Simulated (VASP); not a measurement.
# TiO (Pm-3m) in VASP: single point with LDA+U

Aim: the single point of TiO with LDA+U.

Program: VASP 6.6.1. These are calculated values, not measurements. Logs are shortened: lines on timing, memory, paths and dates and some standing lists are left out, and cuts for length are marked.

### 1 The cell of the first run

It takes space group Pm-3m (No. 221, cubic). Conventional cell: a = 2.708 Å, b = 2.708 Å, c = 2.708 Å, α = 90.00°, β = 90.00°, γ = 90.00°. Ti (site symmetry m-3m) has 8 O at 2.35 Å and 6 Ti at 2.71 Å within 3.1 Å. Within 3.1 Å of O (site symmetry m-3m) lie 8 Ti at 2.35 Å and 6 O at 2.71 Å.

### 2 Single point, LDA+U, non-collinear spin, twin_end start, moments held on the sites

INCAR reads:

```
SYSTEM = TiO
ALGO     = Normal         ! electronic algorithm
AMIX     = 0.2          
AMIX_MAG = 0.8          
BMIX     = 1E-4         
BMIX_MAG = 1E-4         
EDIFF    = 1E-6           ! SCF threshold, eV
ENCUT    = 600            ! plane-wave cutoff, eV
GGA_COMPAT= .FALSE.      
ISIF     = 2              ! what is computed and relaxed
ISMEAR   = 0              ! smearing method
ISYM     = -1           
I_CONSTRAINED_M= 1            
KPAR     = 4            
LAMBDA   = 10           
LASPH    = .TRUE.         ! aspherical terms in the spheres
LCHARG   = .TRUE.         ! write CHGCAR
LDAU     = .TRUE.         ! DFT+U
LDAUJ    = 0 0          
LDAUL    = 2 -1           ! shell
LDAUPRINT= 1            
LDAUTYPE = 2            
LDAUU    = 7 0            ! U, eV
LMAXMIX  = 4              ! l up to which the mixer works
LNONCOLLINEAR= .TRUE.         ! non-collinear magnetism
LORBIT   = 11             ! projections on sites
LREAL    = .FALSE.        ! projectors in reciprocal space
LVHAR    = .TRUE.       
LWAVE    = .FALSE.        ! write WAVECAR
MAGMOM   = 0 0 1.49 0 0 -1.49 0 0 0 0 0 0 ! initial moments
M_CONSTR = 0.577 0.577 0.577 0.577 0.577 0.577 0 0 0 0 0 0
NBANDS   = 50             ! bands
NELM     = 200            ! most SCF steps
PREC     = Accurate       ! precision mode
RWIGS    = 1.50 0.66    
SIGMA    = 0.05           ! smearing width, eV
```

KPOINTS reads:

```
k-points
0
G
  7 7 4
  0 0 0
```

POSCAR reads:

```
TiO
1.0
    2.7083400800      0.0000000000      0.0000000000
    0.0000000000      2.7083400800      0.0000000000
    0.0000000000      0.0000000000      5.4166801600
Ti O
2 2
Direct
    0.0000000000      0.0000000000      0.0000000000
    0.0000000000      0.0000000000      0.5000000000
    0.5000000000      0.5000000000      0.2500000000
    0.5000000000      0.5000000000      0.7500000000
```

Potentials or basis: VASP PAW LDA potentials, release 64 (Ti_sv, O).

The run is started by

```sh
$ cat potpaw_LDA.64/Ti_sv/POTCAR potpaw_LDA.64/O/POTCAR > POTCAR
$ mpirun -np 4 vasp_ncl > vasp.out
```

OUTCAR:

```text
SYSTEM = TiO
   AMIX = 0.2
   AMIX_MAG = 0.8
   EDIFF = 1E-6
   ENCUT = 600
   ISIF = 2
   ISMEAR = 0
   ISYM = -1
   LASPH = .TRUE.
   LNONCOLLINEAR = .TRUE.
   LORBIT = 11
   LREAL = .FALSE.
   NELM = 200
   PREC = Accurate

 ion  position               nearest neighbor table
   1  0.000  0.000  0.000-   3 2.35   4 2.35   3 2.35   4 2.35   3 2.35   4 2.35   3 2.35   4 2.35
                             2 2.71   2 2.71
   2  0.000  0.000  0.500-   3 2.35   4 2.35   3 2.35   4 2.35   3 2.35   4 2.35   3 2.35   4 2.35
                             1 2.71   1 2.71
   3  0.500  0.500  0.250-   1 2.35   2 2.35   1 2.35   2 2.35   1 2.35   2 2.35   1 2.35   2 2.35

   4  0.500  0.500  0.750-   1 2.35   2 2.35   1 2.35   2 2.35   1 2.35   2 2.35   1 2.35   2 2.35

IMPORTANT INFORMATION: All symmetrisations will be switched off!
NOSYMM: (Re-)initialisation of all symmetry stuff for point group C_1.

----------------------------------------------------------------------------------------

                                     Primitive cell

  volume of cell :      39.7319

  direct lattice vectors                    reciprocal lattice vectors
     2.708340080  0.000000000  0.000000000     0.369229849  0.000000000  0.000000000
     0.000000000  2.708340080  0.000000000     0.000000000  0.369229849  0.000000000
     0.000000000  0.000000000  5.416680160     0.000000000  0.000000000  0.184614925

  length of vectors
     2.708340080  2.708340080  5.416680160     0.369229849  0.369229849  0.184614925

  position of ions in fractional coordinates (direct lattice)
     0.000000000  0.000000000  0.000000000
     0.000000000  0.000000000  0.500000000
     0.500000000  0.500000000  0.250000000
     0.500000000  0.500000000  0.750000000

  ion indices of the primitive-cell ions
   primitive index   ion index
                 1           1
                 2           2
                 3           3
                 4           4

----------------------------------------------------------------------------------------

 KPOINTS: k-points

Automatic generation of k-mesh.
 Grid dimensions read from file:
 generate k-points for:    7    7    4

 Generating k-lattice:

  Cartesian coordinates                     Fractional coordinates (reciprocal lattice)
     0.052747121  0.000000000  0.000000000     0.142857143  0.000000000  0.000000000
     0.000000000  0.052747121  0.000000000     0.000000000  0.142857143  0.000000000
     0.000000000  0.000000000  0.046153731     0.000000000  0.000000000  0.250000000

  Length of vectors
     0.052747121  0.052747121  0.046153731

  Shift w.r.t. Gamma in fractional coordinates (k-lattice)
     0.000000000  0.000000000  0.000000000

 Subroutine IBZKPT returns following result:
 ===========================================

 Found    196 irreducible k-points:

 Following reciprocal coordinates:
            Coordinates               Weight
  0.000000  0.000000  0.000000      1.000000
  0.142857  0.000000  0.000000      1.000000
[... 128 lines left out ...]
  o =  0.0516  v =  0.0005  0.7843  0.0000 -0.1286 -0.0001  0.0003  0.3038  0.0000 -0.0974 -0.0001      0.0000  0.1037  0.0000  0.0654  0.0000  0.0003  0.4995  0.0000 -0.0436 -0.0001
  o =  0.0516  v = -0.0003 -0.1336 -0.0001 -0.7730 -0.0001 -0.0002 -0.0305 -0.0000 -0.4556 -0.0001      0.0000 -0.0546 -0.0001  0.1682  0.0001 -0.0002 -0.1022 -0.0000 -0.3666 -0.0000
  o =  0.0519  v =  0.7953 -0.0006 -0.0000 -0.0002  0.0002  0.3765 -0.0002 -0.0000 -0.0001  0.0002      0.0000 -0.0001 -0.0000  0.0000 -0.0001  0.4751 -0.0004  0.0000 -0.0001  0.0002
  o =  0.0553  v =  0.6062  0.0003 -0.0000  0.0000 -0.0001 -0.4939 -0.0002 -0.0000 -0.0000  0.0000      0.0000  0.0001 -0.0000  0.0000  0.0000 -0.6233 -0.0004  0.0000 -0.0000  0.0000
  o =  0.0562  v =  0.0003 -0.5762 -0.0000  0.0534 -0.0001 -0.0003  0.4179 -0.0000 -0.1690 -0.0000      0.0000 -0.0675 -0.0000 -0.1174  0.0000 -0.0003  0.6646  0.0000  0.0435  0.0000
  o =  0.0562  v = -0.0001  0.1189  0.0001  0.3776  0.0000  0.0001 -0.0482 -0.0000 -0.7846 -0.0000      0.0000  0.0500  0.0000 -0.4406  0.0000  0.0001 -0.1677 -0.0000 -0.0232  0.0000
  o =  0.0799  v =  0.0001 -0.0001  0.6631 -0.0001  0.0001  0.0000 -0.0000  0.1670  0.0000 -0.0000      0.0000 -0.0000  0.6957  0.0000 -0.0001 -0.0000  0.0000 -0.2199  0.0000 -0.0000
  o =  0.7775  v =  0.0000 -0.0000 -0.2457 -0.0000 -0.0000 -0.0000  0.0000 -0.5686  0.0000  0.0001      0.0000 -0.0000  0.1258 -0.0000  0.0000 -0.0000  0.0000 -0.7749  0.0000 -0.0000
  o =  0.8441  v = -0.0001  0.0000  0.0000 -0.0000 -0.7548  0.0000 -0.0000 -0.0000  0.0000  0.4536      0.0000  0.0000  0.0001  0.0000  0.2588  0.0001 -0.0000  0.0001  0.0000  0.3970

atom =   2  type =  1  l = 2

 onsite density matrix

spin component  1

  0.0523 -0.0000  0.0000  0.0000  0.0000     -0.0000  0.0000  0.0000  0.0000 -0.0000
 -0.0000  0.0521  0.0000 -0.0000  0.0000     -0.0000 -0.0000 -0.0000 -0.0000  0.0000
  0.0000  0.0000  0.6687 -0.0000  0.0001     -0.0000  0.0000 -0.0000  0.0000  0.0008
  0.0000 -0.0000 -0.0000  0.0521  0.0000     -0.0000  0.0000 -0.0000  0.0000  0.0000
  0.0000  0.0000  0.0001  0.0000  0.0476      0.0000 -0.0000 -0.0008 -0.0000  0.0000
[... 19 lines left out ...]
  0.0550 -0.0000 -0.0000  0.0000  0.0001      0.0000 -0.0000  0.0000 -0.0000 -0.0000
 -0.0000  0.0557  0.0000 -0.0000  0.0000      0.0000 -0.0000 -0.0000 -0.0000  0.0000
 -0.0000  0.0000  0.1887 -0.0000 -0.0001     -0.0000  0.0000  0.0000  0.0000  0.0009
  0.0000 -0.0000 -0.0000  0.0557  0.0001      0.0000  0.0000 -0.0000  0.0000  0.0000
  0.0001  0.0000 -0.0001  0.0001  0.8306      0.0000 -0.0000 -0.0009 -0.0000 -0.0000

 occupancies and eigenvectors

  o =  0.0341  v = -0.0004 -0.0001  0.0005 -0.0005  0.9434 -0.0001 -0.0000 -0.0001 -0.0001  0.0805      0.0000  0.0001  0.0014  0.0004 -0.3056 -0.0000  0.0000  0.0005  0.0001 -0.1007
  o =  0.0516  v =  0.0013  0.9449 -0.0000  0.0528  0.0002  0.0003  0.2548 -0.0000  0.0038  0.0000      0.0000  0.0201  0.0000  0.0547  0.0001  0.0002  0.1884  0.0000  0.0252 -0.0000
  o =  0.0516  v =  0.0005  0.0636 -0.0001 -0.9255 -0.0005  0.0001  0.0255 -0.0000 -0.2160 -0.0001      0.0000 -0.0415 -0.0000 -0.1917 -0.0003  0.0001  0.0009 -0.0001 -0.2317  0.0000
  o =  0.0519  v =  0.9524 -0.0013 -0.0000  0.0005  0.0004  0.2527 -0.0004  0.0000  0.0001  0.0000      0.0000 -0.0000 -0.0000  0.0000 -0.0001  0.1706 -0.0003 -0.0000  0.0001 -0.0001
  o =  0.0553  v =  0.3049  0.0002  0.0000 -0.0000  0.0000 -0.7894 -0.0004 -0.0000  0.0000  0.0001      0.0000  0.0000  0.0000  0.0000 -0.0001 -0.5327 -0.0003  0.0000  0.0000  0.0000
  o =  0.0562  v = -0.0002  0.3160 -0.0000  0.0114  0.0000  0.0004 -0.7514  0.0000  0.0245  0.0000      0.0000  0.0106 -0.0000  0.0303 -0.0000  0.0003 -0.5702 -0.0000 -0.0935  0.0000
  o =  0.0562  v = -0.0000  0.0280  0.0000 -0.2515 -0.0001  0.0001 -0.0962  0.0000  0.2822 -0.0000      0.0000 -0.0163 -0.0000 -0.1915 -0.0001  0.0001 -0.0086  0.0002  0.9000 -0.0001
  o =  0.0798  v = -0.0000  0.0000 -0.0293  0.0001  0.0009 -0.0000  0.0000  0.8396 -0.0002 -0.0003      0.0000 -0.0000 -0.3939  0.0001  0.0004 -0.0000  0.0000 -0.3730  0.0001 -0.0012
  o =  0.7776  v = -0.0000 -0.0000 -0.5042  0.0000  0.0009  0.0000 -0.0000 -0.2378  0.0000  0.0009      0.0000 -0.0000 -0.7680  0.0000 -0.0008 -0.0000  0.0000  0.3154 -0.0000  0.0002
  o =  0.8441  v =  0.0000  0.0000 -0.0001  0.0000  0.0846 -0.0001 -0.0000 -0.0004 -0.0001 -0.9552      0.0000  0.0000 -0.0004 -0.0000  0.0973 -0.0001  0.0000  0.0015 -0.0000 -0.2663

 number of electron      36.0000001 magnetization      -0.7780701     -0.7780116     -0.7781229

 Free energy of the ion-electron system (eV)
  ---------------------------------------------------
  ext. energy  EPLUGINS =         0.00000000
  ---------------------------------------------------
  free energy    TOTEN  =       -28.33047247 eV

  energy without entropy =      -28.33047247  energy(sigma->0) =      -28.33047247

 E-fermi :  11.3151     XC(G=0): -13.1351

 val. band max:       11.1431910018   @ k =   0.4286   0.4286   0.0000
 cond. band min:      11.4766272879   @ k =   0.0000   0.0000   0.0000
 fundamental gap:      0.3334362860
 Fermi energy:        11.3150900180

 k-point     1 :       0.0000    0.0000    0.0000
  band No.  band energies     occupation
      1     -46.4584      1.00000
      2     -46.3698      1.00000
      3     -45.8308      1.00000
      4     -45.7394      1.00000
      5     -23.4448      1.00000
      6     -23.1516      1.00000
[... 1213 lines left out ...]
     47      15.3545      0.00000
     48      15.4770      0.00000

 [... further k-points ...]

 [bands above 48 left out]

------------------------ aborting loop because EDIFF is reached ----------------------------------------

  FORCE on cell =-STRESS in cart. coord.  units (eV):
  Direction    XX          YY          ZZ          XY          YZ          ZX
  --------------------------------------------------------------------------------------
  -------------------------------------------------------------------------------------
  Total        1.4844185      1.4844546     -0.6742416     -0.0000276      0.0000073      0.0002143
  in kB       59.8587109     59.8601646    -27.1885793     -0.0011147      0.0002931      0.0086411
  external PRESSURE =      30.8434321 kB  Pullay stress =       0.0000000 kB

 VOLUME and BASIS-vectors are now :
 -----------------------------------------------------------------------------
  energy-cutoff  :      600.00
  volume of cell :       39.73
      direct lattice vectors                 reciprocal lattice vectors
     2.708340080  0.000000000  0.000000000     0.369229849  0.000000000  0.000000000
     0.000000000  2.708340080  0.000000000     0.000000000  0.369229849  0.000000000
     0.000000000  0.000000000  5.416680160     0.000000000  0.000000000  0.184614925

 POSITION                                       TOTAL-FORCE (eV/Angst)
 -----------------------------------------------------------------------------------
      0.00000      0.00000      0.00000         0.000003      0.000000      0.000000
      0.00000      0.00000      2.70834         0.000003     -0.000000      0.000000
      1.35417      1.35417      1.35417         0.000030     -0.000028     -0.000061
      1.35417      1.35417      4.06251        -0.000037      0.000028      0.000060
 -----------------------------------------------------------------------------------
    total drift:                               -0.000001     -0.000001      0.000001

  FREE ENERGIE OF THE ION-ELECTRON SYSTEM (eV)
  ---------------------------------------------------
  free  energy   TOTEN  =       -28.3304724737 eV

  energy  without entropy=      -28.3304724693  energy(sigma->0) =      -28.33047247

 total charge

# of ion       s       p       d       tot
------------------------------------------
    1        2.141   6.106   2.037  10.284
    2        2.141   6.106   2.037  10.284
    3        1.530   3.483   0.000   5.013
    4        1.530   3.483   0.000   5.013
--------------------------------------------------
tot          7.342  19.178   4.074  30.594

 magnetization (x)

# of ion       s       p       d       tot
------------------------------------------
    1       -0.003  -0.008  -0.334  -0.345
    2       -0.002  -0.004  -0.347  -0.354
    3        0.000  -0.001   0.000  -0.001
    4        0.000  -0.001   0.000  -0.001
--------------------------------------------------
tot         -0.005  -0.014  -0.682  -0.701

 magnetization (y)

# of ion       s       p       d       tot
------------------------------------------
    1       -0.005  -0.012  -0.317  -0.334
    2       -0.001   0.001  -0.364  -0.365
    3        0.000  -0.001   0.000  -0.001
    4        0.000  -0.001   0.000  -0.001
--------------------------------------------------
tot         -0.005  -0.014  -0.682  -0.701

 magnetization (z)

# of ion       s       p       d       tot
------------------------------------------
    1       -0.000   0.002  -0.371  -0.369
    2       -0.005  -0.014  -0.311  -0.330
    3        0.000  -0.001   0.000  -0.001
    4        0.000  -0.001   0.000  -0.001
--------------------------------------------------
tot         -0.005  -0.014  -0.682  -0.701
```

Run time: 28 min. Hardware: 4 MPI ranks of Intel Xeon Platinum 8559C (Emerald Rapids), shared host; peak memory 0.79 GiB.

What came out:

| Property | Result |
| --- | --- |
| Free energy | -28.3305 eV |
| Band gap on the k mesh | 0.33 eV |
| Net moment | 1.35 μB per cell |
| Valence electrons inside the program's atomic spheres | Ti 10.28; O 5.01 |

Moments on the atoms (μB; x, y, z):
```
Ti  -0.34 -0.33 -0.37
Ti  -0.35 -0.36 -0.33
O    0.00  0.00  0.00
O    0.00  0.00  0.00
```

Caveat: moments held by a penalty. The state reached can hang on the start; a lower one may exist.
